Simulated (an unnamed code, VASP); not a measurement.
**CoO: VASP beside the unnamed code**

INCAR

```
SYSTEM = CoO
PREC     = Accurate       ! precision mode
ENCUT    = 520            ! plane-wave cutoff, eV
EDIFF    = 1E-6           ! SCF threshold, eV
ISMEAR   = 0              ! smearing method
SIGMA    = 0.02           ! smearing width, eV
LREAL    = .False.        ! projectors in reciprocal space
LASPH    = .True.         ! aspherical terms in the spheres
NELM     = 150            ! most SCF steps
ALGO     = Normal         ! electronic algorithm
ISIF     = 2              ! what is computed and relaxed
LWAVE    = .False.        ! write WAVECAR
LCHARG   = .False.        ! write CHGCAR
ISPIN    = 2              ! spin polarisation
MAGMOM   = -2.65 2.65 0 0 ! initial moments
LORBIT   = 11             ! projections on sites
LMAXMIX  = 4              ! l up to which the mixer works
LDAU     = .True.         ! DFT+U
LDAUTYPE = 2            
LDAUL    = 2 -1           ! shell
LDAUU    = 3.32 0         ! U, eV
LDAUJ    = 0 0          
LDAUPRINT= 1            
GGA      = PE             ! functional
NBANDS   = 27             ! bands
```

KPOINTS

```
regular mesh
0
Gamma
  12 12 6
  0 0 0
```

Contents of POSCAR:

```
CoO
1.0
    3.2520017971      0.0000000000      0.0000000000
   -1.6260008986      2.8163161695      0.0000000000
    0.0000000000      0.0000000000      5.2483306027
Co O
2 2
Direct
    0.0000000000      0.0000000000      0.0007273694
    0.3333333333      0.6666666667      0.5007273620
    0.0000000000      0.0000000000      0.3742731348
    0.3333333333      0.6666666667      0.8742731338
```

Input for the unnamed code:

```yaml
crystal:
  lattice:
    - [3.2520017971, 0.0, 0.0]
    - [-1.6260008986, 2.8163161695, 0.0]
    - [0.0, 0.0, 5.2483306027]
  atoms:
    - { symbol: Co, position: [0.0, 0.0, 0.0007273694], spin: -2.65 }
    - { symbol: Co, position: [0.3333333333, 0.6666666667, 0.500727362], spin: 2.65 }
    - { symbol: O, position: [0.0, 0.0, 0.3742731348] }
    - { symbol: O, position: [0.3333333333, 0.6666666667, 0.8742731338] }
basis:
  ecutwfc: 420
kpoints:
  mp_grid: { grid: [12, 12, 6] }
  band_path: { path: [VBM, CBM], npoints: 2 }
hamiltonian:
  xc: pbe
  hubbard: { sites: [{ species: Co, l: d, u_eff: 3.32 }] }
scf:
  occupations: { method: gaussian, width: 0.02 }
output:
  forces: true
  stress: true
  eigenvalues: true
  populations: true
magnetization:
  spin_polarized: true
checkpoint:
  read: start.run
  write: ck
  compress: false
  write_wavefunctions: false
  write_every: 100000
```

Alike in both runs: task single point; functional PBE; k mesh 12 × 12 × 6; occupations gaussian, width 0.02 eV; collinear spin; Hubbard terms Co d U = 3.32 eV.

|  | VASP | unnamed code |
| --- | --- | --- |
| version | VASP 6.6.1 | unnamed code |
| potentials or method | VASP PAW PBE potentials, release 64 (Co, O) | scalar-relativistic, plane waves, PAW |
| plane-wave cutoff (eV) | 520 | 420 |
| valence electrons in the cell | 30 | 46 |

The unnamed code gave:

- gap on the k mesh at the Fermi level (eV): 1.12
- least direct gap on the mesh (eV): 1.22
- pressure (GPa): 4.0
- traceless stress, the component that is largest in VASP (GPa): 0.03
- rms of the force components (eV/Å): 0.003
- net moment per atom (μB): 0.00
- size of the moment on the site where the two differ most (μB): 2.41

**Question.** Estimate VASP's values.

**Answer.** gap on the k mesh at the Fermi level (eV): 1.21; least direct gap on the mesh (eV): 1.30; pressure (GPa): 2.2; traceless stress, the component that is largest in VASP (GPa): -0.08; rms of the force components (eV/Å): 0.005; net moment per atom (μB): 0.00; size of the moment on the site where the two differ most (μB): 2.65.

Site moments also hang on the region over which each program counts them. The programs project onto different local orbitals, so the same U acts differently, and such runs can settle in different states. Atom by atom the forces differ by 0.008 eV/Å (rms over components). VASP's potentials hold 30 valence electrons a cell and the unnamed code's 46, so a difference there can come from the potentials and not from the codes. The unnamed code's warnings: stability check not made.

How long it took:

|  | VASP | unnamed code |
| --- | --- | --- |
| wall time | not given | 54 s |
| run on | 1 core | 1 thread |
| processor | Intel Xeon Platinum 8488C (Sapphire Rapids) | Intel Xeon 6975P-C (Granite Rapids) |
| launch command | `mpirun -np 1 vasp_std > vasp.out` | `dft run input.yaml --threads 1 --pin off --max-ram 2560MiB --backend cpu --events-out ev --progress --plain --runs-dir out` |

Each time is that of a single run on a shared host, so it is rough. A run may also have computed things that aren't shown. The unnamed code was a development build.
